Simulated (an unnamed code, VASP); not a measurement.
# Two plane-wave programs on NaTe2

```xyz
3
Lattice="4.4967 0.0000 0.0000 0.0000 4.4967 0.0000 0.0000 0.0000 4.9855" Properties=species:S:1:pos:R:3 pbc="T T T"
Na    2.2484    2.2484    0.0000
Te    2.2484    0.0000    2.4927
Te    0.0000    2.2484    2.4927
```

Alike in both runs: functional PBE; k mesh 10 × 10 × 10; occupations gaussian, width 0.1 eV; no spin polarisation.

The unnamed code relaxed the structure, and its values are those at the end. VASP's run is a single point on that final structure, the one shown.

```csv
,VASP,unnamed code
version,VASP 6.6.1,unnamed code
potentials or method,"VASP PAW PBE potentials, release 64 (Na_pv, Te)","scalar-relativistic, plane waves, PAW"
plane-wave cutoff (eV),520,420
valence electrons in the cell,19,41
```

|  | VASP | unnamed code | unnamed code less VASP |
| --- | --- | --- | --- |
| gap on the k mesh at the Fermi level (eV) | none | none | - |
| pressure (GPa) | 0.0 | 0.0 | +0.01 |

A gap of «none» marks a metal or a gap that the smearing closes. VASP's potentials hold 19 valence electrons a cell and the unnamed code's 41, so a difference there can come from the potentials and not from the codes.

Spin-orbit coupling is off throughout.

Time and hardware:

- unnamed code: 39 s of wall time on 1 thread of an Arm Neoverse V2, started by `dft run input.yaml --threads 1 --pin off --max-ram 3072MiB --backend cpu --events-out ev --progress --plain --runs-dir out`.

Each run was timed once on a shared host, so it is rough. The unnamed code's time covers its whole relaxation, of 3 steps. The unnamed code was a development build.
